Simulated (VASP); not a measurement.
# HfSeS in VASP: a series of runs, part 3 of 3

VASP 6.6.1.

## 6. Single point, PBE+D3(BJ)

This run uses another cell than the first one.

INCAR

```
SYSTEM = HfSeS
PREC     = Accurate       ! precision mode
ENCUT    = 400            ! plane-wave cutoff, eV
EDIFF    = 1E-6           ! SCF threshold, eV
ISMEAR   = 0              ! smearing method
SIGMA    = 0.02           ! smearing width, eV
LREAL    = .FALSE.        ! projectors in reciprocal space
LASPH    = .TRUE.         ! aspherical terms in the spheres
NELM     = 120            ! most SCF steps
ALGO     = Normal         ! electronic algorithm
ISIF     = 2              ! what is computed and relaxed
LWAVE    = .FALSE.        ! write WAVECAR
LCHARG   = .TRUE.         ! write CHGCAR
LDIPOL   = .TRUE.       
IDIPOL   = 3            
DIPOL    = 0.5 0.5 0.500
GGA      = PE             ! functional
IVDW     = 12             ! dispersion correction
LELF     = .TRUE.         ! ELF
LVHAR    = .TRUE.       
LVACPOTAV= .TRUE.       
NBANDS   = 18             ! bands
GGA_COMPAT= .FALSE.      
NELMDL   = -8
```

KPOINTS

```
Automatic mesh
0
G
  9 9 1
  0 0 0
```

POSCAR

```
HfSeS
1.0
    3.8590000000      0.0000000000      0.0000000000
   -1.9295000000      3.3419920332      0.0000000000
    0.0000000000      0.0000000000     32.0000000000
Hf S Se
1 1 1
Direct
    0.0000000000      0.0000000000      0.5025899759
    0.3333333333      0.6666666667      0.5482681926
    0.6666666667      0.3333333333      0.4492994426
```

Potentials or basis: VASP PAW PBE potentials, release 64 (Hf_pv, S, Se).

Started as:

```sh
cat potpaw_PBE.64/Hf_pv/POTCAR potpaw_PBE.64/S/POTCAR potpaw_PBE.64/Se/POTCAR > POTCAR
mpirun -np 1 vasp_std > vasp.out
```

OUTCAR:

```text
SYSTEM = HfSeS
   PREC = Accurate
   ENCUT = 400
   EDIFF = 1E-6
   ISMEAR = 0
   LREAL = .FALSE.
   LASPH = .TRUE.
   NELM = 120
   ISIF = 2
   GGA = PE
   IVDW = 12
   NELMDL = -8
 IVDW          = 12

 ion  position               nearest neighbor table
   1  0.000  0.000  0.503-   2 2.66   2 2.66   2 2.66   3 2.81   3 2.81   3 2.81
   2  0.333  0.667  0.548-   1 2.66   1 2.66   1 2.66
   3  0.667  0.333  0.449-   1 2.81   1 2.81   1 2.81

  LATTYP: Found a hexagonal cell.
 ALAT       =     3.8590000000
 C/A-ratio  =     8.2923037056

[... 439 lines left out ...]
  FORCE on cell =-STRESS in cart. coord.  units (eV):
  Direction    XX          YY          ZZ          XY          YZ          ZX
  --------------------------------------------------------------------------------------
  -------------------------------------------------------------------------------------
  Total      -5.31838    -5.31838    -4.44973     0.00000     0.00000     0.00000
  in kB     -20.64714   -20.64714   -17.27485     0.00000     0.00000     0.00000
  external pressure =      -19.52 kB  Pullay stress =        0.00 kB

 VOLUME and BASIS-vectors are now :
 -----------------------------------------------------------------------------
  energy-cutoff  :      400.00
  volume of cell :      412.70
      direct lattice vectors                 reciprocal lattice vectors
     3.859000000  0.000000000  0.000000000     0.259134491  0.149611368  0.000000000
    -1.929500000  3.341992033  0.000000000     0.000000000  0.299222736  0.000000000
     0.000000000  0.000000000 32.000000000     0.000000000  0.000000000  0.031250000

 POSITION                                       TOTAL-FORCE (eV/Angst)
 -----------------------------------------------------------------------------------
      0.00000      0.00000     16.08288         0.000000     -0.000000     -0.017981
     -0.00000      2.22799     17.54458        -0.000000      0.000000     -1.388391
      1.92950      1.11400     14.37758         0.000000     -0.000000      1.406372
 -----------------------------------------------------------------------------------
    total drift:                                0.000000     -0.000000     -0.000700

  FREE ENERGIE OF THE ION-ELECTRON SYSTEM (eV)
  ---------------------------------------------------
  free  energy   TOTEN  =       -22.2839798671 eV

  energy  without entropy=      -22.2839798671  energy(sigma->0) =      -22.28397987

 vacuum level on the upper side and lower side of the slab         1.625         1.592
```

OSZICAR:

```text
N       E                     dE             d eps       ncg     rms          rms(c)
DAV:   1     0.103373617229E+03    0.10337E+03   -0.79559E+03   528   0.686E+02
DAV:   2    -0.863735932020E+01   -0.11201E+03   -0.10855E+03   610   0.146E+02
DAV:   3    -0.234502914136E+02   -0.14813E+02   -0.14752E+02   564   0.528E+01
[... 19 lines left out ...]
DAV:  23    -0.216428786182E+02   -0.12634E-04   -0.14520E-07   462   0.127E-03    0.182E-03
DAV:  24    -0.216428844230E+02   -0.58048E-05   -0.11178E-07   462   0.991E-04    0.545E-04
DAV:  25    -0.216428857853E+02   -0.13624E-05   -0.13154E-08   424   0.406E-04    0.352E-04
DAV:  26    -0.216428873486E+02   -0.15633E-05   -0.30236E-08   424   0.430E-04    0.426E-04
DAV:  27    -0.216428875232E+02   -0.17461E-06   -0.86437E-10   308   0.129E-04
   1 F= -.22283980E+02 E0= -.22283980E+02  d E =-.134132E-17
```

stdout:

```text
POSCAR found type information on POSCAR HfS Se
 POSCAR found :  3 types and       3 ions
 scaLAPACK will be used
 LDA part: xc-table for (Slater+PW92), standard interpolation
 POSCAR, INCAR and KPOINTS ok, starting setup
 FFT: planning ... GRIDC
 FFT: planning ... GRID_SOFT
 FFT: planning ... GRID
 WAVECAR not read
 entering main loop
 -----------------------------------------------------------------------------
|                                                                             |
|           W    W    AA    RRRRR   N    N  II  N    N   GGGG   !!!           |
|           W    W   A  A   R    R  NN   N  II  NN   N  G    G  !!!           |
|           W    W  A    A  R    R  N N  N  II  N N  N  G       !!!           |
|           W WW W  AAAAAA  RRRRR   N  N N  II  N  N N  G  GGG   !            |
|           WW  WW  A    A  R   R   N   NN  II  N   NN  G    G                |
|           W    W  A    A  R    R  N    N  II  N    N   GGGG   !!!           |
|                                                                             |
|     Did not find any points to average over, which means that no vacuum     |
|     field-free region was found. Please increase the size of  your cell     |
|     in the dimension of the dipole correction to obtain accurate            |
|     workfunction values.                                                    |
|                                                                             |
 -----------------------------------------------------------------------------
```

Run time: 1.8 min. Hardware: 1 thread of Intel Xeon 8481C, shared host; peak memory 0.46 GiB.

Results:

| Quantity | Value |
| --- | --- |
| Free energy | -22.2840 eV |
| Largest force | 1.406 eV/Å |
| Band gap on the k mesh | 0.95 eV (least direct gap 1.64 eV) |
| Dispersion energy per atom | -0.214 eV |

Forces on the atoms (eV/Å):
```
Hf   0.000  0.000 -0.018
S    0.000  0.000 -1.388
Se   0.000  0.000  1.406
```

Caveat: spin-orbit coupling is left out, which moves the levels of the heavy elements.

## 7. Summary

| cell | gap on the mesh (eV) | largest force (eV/Å) |
| --- | --- | --- |
| a = 3.737, b = 3.737, c = 32.000 Å, angles 90.0, 90.0, 120.0°, 3 atoms, atomic positions A | 0.90 | 0.36 |
| a = 3.492, b = 3.492, c = 32.000 Å, angles 90.0, 90.0, 120.0°, 3 atoms, atomic positions B | none | 0.32 |
| a = 3.675, b = 3.675, c = 32.000 Å, angles 90.0, 90.0, 120.0°, 3 atoms, atomic positions A | 0.76 | 0.06 |
| a = 3.798, b = 3.798, c = 32.000 Å, angles 90.0, 90.0, 120.0°, 3 atoms, atomic positions C | 0.93 | 0.92 |
| a = 3.859, b = 3.859, c = 32.000 Å, angles 90.0, 90.0, 120.0°, 3 atoms, atomic positions D | 0.95 | 1.41 |

Alike in all rows: task single point; level PBE+D3(BJ); potentials or basis VASP PAW PBE potentials, release 64 (Hf_pv, S, Se); no spin polarisation; k mesh 9 × 9 × 1; cutoff (eV) 400; smearing gaussian 0.02 eV.

Caveats: spin-orbit coupling is left out, which moves the levels of the heavy elements; semilocal functionals underestimate gaps, and a narrow one can read as zero (at least some runs).

Total energies depend on the potentials used, so only differences within one code and one set of settings carry meaning.
